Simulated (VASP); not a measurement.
Here is a VASP 6.6.1 calculation.

INCAR

```
SYSTEM = Al33N32
PREC = Accurate
ENCUT = 520
EDIFF = 1E-7
ISMEAR = -1
SIGMA = 0.05
LREAL = Auto
LASPH = .True.
NELM = 150
ALGO = Normal
ISIF = 2
LWAVE = .False.
LCHARG = .False.
ISPIN = 2
MAGMOM = 0 0 0 0 0 0 0 0.077 0.077 0 0 0 0 0 0 0 0.077 0 0 0 0 0 0 0.077 0.077 0 0 0 0 0 0 0.077 0.077 0 0 0 0 0 0 0.077 0 0 0 0 0 0 0 0 0 0 0.077 0 0 0 0.077 0 0 0 0 0 0.077 0 0.077 0 0.077
LORBIT = 11
GGA = PS
NBANDS = 172
NELECT = 257.0
ISYM = 0
```

The input KPOINTS:

```
Automatic mesh
0
Gamma
  1 1 1
  0.25 0.25 0.25
```

Contents of POSCAR:

```
Al33N32
1.0
    8.7554440000      0.0000000000      0.0000000000
    0.0000000000      8.7554440000      0.0000000000
    0.0000000000      0.0000000000      8.7554440000
Al N
33 32
Direct
    0.0000960000      0.0031270000      0.9934570000
    0.9995430000      0.9989020000      0.4905070000
    0.9985340000      0.4982960000      0.9930030000
    0.0063740000      0.4989160000      0.4863920000
    0.4931820000      0.0006710000      0.9963940000
    0.5003870000      0.0022980000      0.4884460000
    0.4906680000      0.4843850000      0.0125220000
    0.5022850000      0.4978950000      0.4930770000
    0.6176300000      0.6330070000      0.8283140000
    0.2468240000      0.2497680000      0.9932480000
    0.2506960000      0.2500820000      0.4904090000
    0.2490840000      0.7565470000      0.9964190000
    0.2476880000      0.7494260000      0.4883600000
    0.7514990000      0.2511990000      0.9930520000
    0.7509000000      0.2434410000      0.4862080000
    0.7660130000      0.7595080000      0.0128190000
    0.7517330000      0.7473380000      0.4932000000
    0.2488770000      0.0009140000      0.2454420000
    0.2404260000      0.0091000000      0.7436160000
    0.2484690000      0.5002630000      0.2447550000
    0.2522730000      0.4978120000      0.7405310000
    0.7494400000      0.0013070000      0.2449450000
    0.7519860000      0.9975650000      0.7405510000
    0.7526580000      0.4972660000      0.2430710000
    0.7794000000      0.4692860000      0.7233830000
    0.0007630000      0.2490590000      0.2420690000
    0.0055240000      0.2442520000      0.7418000000
    0.0035470000      0.7496160000      0.2455090000
    0.9965210000      0.7506690000      0.7405620000
    0.5001510000      0.2462670000      0.2452290000
    0.4988750000      0.2530780000      0.7404220000
    0.4992010000      0.7507140000      0.2451530000
    0.4376540000      0.8118610000      0.7707360000
    0.1255100000      0.1247970000      0.1171420000
    0.1241130000      0.1257490000      0.6139440000
    0.1253960000      0.6252830000      0.1145530000
    0.1255570000      0.6249080000      0.6197520000
    0.6248620000      0.1244900000      0.1144800000
    0.6254650000      0.1248510000      0.6197350000
    0.6257570000      0.6247370000      0.1105500000
    0.3687520000      0.3678490000      0.1255240000
    0.3755020000      0.3754310000      0.6159330000
    0.3747090000      0.8752660000      0.1241090000
    0.3610090000      0.8891580000      0.6023650000
    0.8755710000      0.3745190000      0.1173310000
    0.8919400000      0.3581140000      0.6018310000
    0.8824530000      0.8816200000      0.1260600000
    0.8745330000      0.8744540000      0.6160330000
    0.3755650000      0.1258810000      0.3669800000
    0.3757110000      0.1309790000      0.8672970000
    0.3772830000      0.6235440000      0.3685890000
    0.3902950000      0.6225980000      0.8683830000
    0.8760850000      0.1229740000      0.3646350000
    0.8730370000      0.1255880000      0.8668600000
    0.8765450000      0.6238400000      0.3660840000
    0.8601310000      0.6220550000      0.8647620000
    0.1271100000      0.3740460000      0.3646190000
    0.1245960000      0.3770690000      0.8668200000
    0.1242970000      0.8746070000      0.3671120000
    0.1189160000      0.8742720000      0.8675430000
    0.6264070000      0.3734760000      0.3659260000
    0.6277010000      0.3897580000      0.8650210000
    0.6265970000      0.8729150000      0.3688370000
    0.6275010000      0.8598380000      0.8679110000
    0.6410630000      0.6086530000      0.6200200000
```

Potentials or basis: VASP PAW PBE potentials, release 64 (Al, N).

The run is started by

```bash
$ cat potpaw_PBE.64/Al/POTCAR potpaw_PBE.64/N/POTCAR > POTCAR
$ mpirun -np 1 vasp_std > vasp.out
```

**Question.** What does it give for the largest force?

**Answer.** 0.073 eV/Å.

**Question.** What does it give for the site moments?

**Answer.** Al +0.00, +0.01, +0.10 (each value once); N +0.00, +0.02, -0.00 (each value once) μB.

**Question.** What does it give for the net moment?

**Answer.** 1.00 μB per cell.

Forces on the atoms (eV/Å):
```
Al   0.020  0.019  0.026
Al   0.018  0.016  0.012
Al   0.028  0.028  0.019
Al   0.018  0.032  0.025
Al   0.016  0.006 -0.004
Al   0.024  0.017  0.020
Al   0.021  0.017  0.006
Al   0.019  0.019  0.003
Al  -0.009  0.034  0.019
Al   0.028  0.021  0.031
Al   0.030  0.019  0.018
Al   0.026  0.018  0.019
Al   0.023  0.028  0.021
Al   0.001  0.012  0.033
Al   0.014  0.019  0.023
Al  -0.017  0.000 -0.021
Al   0.015  0.024  0.024
Al   0.022  0.024  0.028
Al   0.033  0.007  0.036
Al   0.035  0.029  0.018
Al   0.018  0.035  0.027
Al   0.019  0.030  0.029
Al  -0.006  0.014  0.024
Al   0.000  0.027  0.024
Al   0.003  0.059  0.018
Al   0.027  0.014  0.022
Al   0.037  0.013  0.030
Al   0.031  0.026  0.026
Al   0.029  0.011  0.024
Al   0.029  0.033  0.021
Al   0.029  0.009  0.032
Al   0.027  0.014  0.023
Al   0.010  0.013  0.049
N   -0.027 -0.024 -0.020
N   -0.011 -0.011 -0.035
N   -0.020 -0.029 -0.018
N   -0.032 -0.032 -0.019
N   -0.019 -0.017 -0.014
N   -0.030 -0.022 -0.020
N   -0.020 -0.024 -0.006
N   -0.032 -0.023  0.013
N   -0.026 -0.013 -0.023
N   -0.009 -0.011 -0.019
N   -0.046 -0.003 -0.057
N   -0.017 -0.025 -0.038
N    0.009 -0.044 -0.021
N   -0.021 -0.024 -0.034
N   -0.025 -0.019 -0.024
N   -0.026 -0.018 -0.012
N    0.005 -0.016 -0.019
N   -0.026 -0.035 -0.017
N   -0.040 -0.039 -0.032
N   -0.012 -0.022 -0.025
N   -0.012  0.001 -0.032
N   -0.017 -0.035 -0.021
N    0.003 -0.009  0.000
N   -0.023 -0.027 -0.018
N   -0.050 -0.022 -0.035
N   -0.028 -0.027 -0.025
N   -0.025 -0.047 -0.044
N   -0.032 -0.009 -0.023
N   -0.001 -0.040 -0.022
N   -0.021 -0.023 -0.029
N    0.015  0.016  0.027
N    0.001 -0.018 -0.041
```

Caveat: the cell carries a net charge on a neutralising background, which shifts energy and pressure; the PAW data sets were made with another functional, which shifts forces and pressure a little.

Cost: the PBEsol single point behind this (65 atoms in its input) took 43 min of wall time on one MPI rank of virtual AMD Turin. The host was shared, so the time is rough.
